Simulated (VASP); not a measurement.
CdAu:

```
Cd Au
1.0
     3.38825    0.00000    0.00000
     0.00000    3.38825    0.00000
     0.00000    0.00000    3.38825
Cd Au
1 1
Cartesian
  1.6941 1.6941 1.6941
  0.0000 0.0000 0.0000
```

| Quantity | Value |
| --- | --- |
| Program | VASP 6.6.1 |
| Task | relaxation of cell and atoms |
| Functional | LDA |
| Potentials or basis | VASP PAW LDA potentials, release 64 (Cd, Au) |
| Cutoff | 500 eV |
| k mesh | 12 × 12 × 12 |
| Occupations | gaussian, width 0.1 eV |
| Spin | no spin polarisation |

At the start: pressure -9.1 GPa; volume 19.45 Å³/atom.

Where does the relaxation end?

Over 6 steps the energy falls by 52.2 meV/atom and the volume is 17.79 Å³/atom (-8.5 %); space group Pm-3m (No. 221, to 0.1 Å) before and after.

Step by step:
```csv
step,energy change (eV),largest force (eV/Å),pressure (GPa),volume (Å³)
1,0.0000,0.0000,-9.12,38.90
2,-0.0131,0.0000,12.31,32.99
3,-0.1044,0.0000,-0.14,35.62
4,-0.1044,0.0000,0.08,35.55
5,-0.1044,0.0000,-0.07,35.60
6,-0.1044,0.0000,0.00,35.58
```

Final structure:
```
Cd Au
1.0
     3.28893    0.00000    0.00000
     0.00000    3.28893    0.00000
     0.00000    0.00000    3.28893
Cd Au
1 1
Cartesian
  1.6445 1.6445 1.6445
  0.0000 0.0000 0.0000
```

The LDA cell relaxation behind this (2 atoms in its input) took 2.9 min (wall time) on one MPI rank of Intel Xeon (Emerald Rapids). The command was `mpirun -np 1 vasp_std > vasp.out`. The host was shared with other jobs.
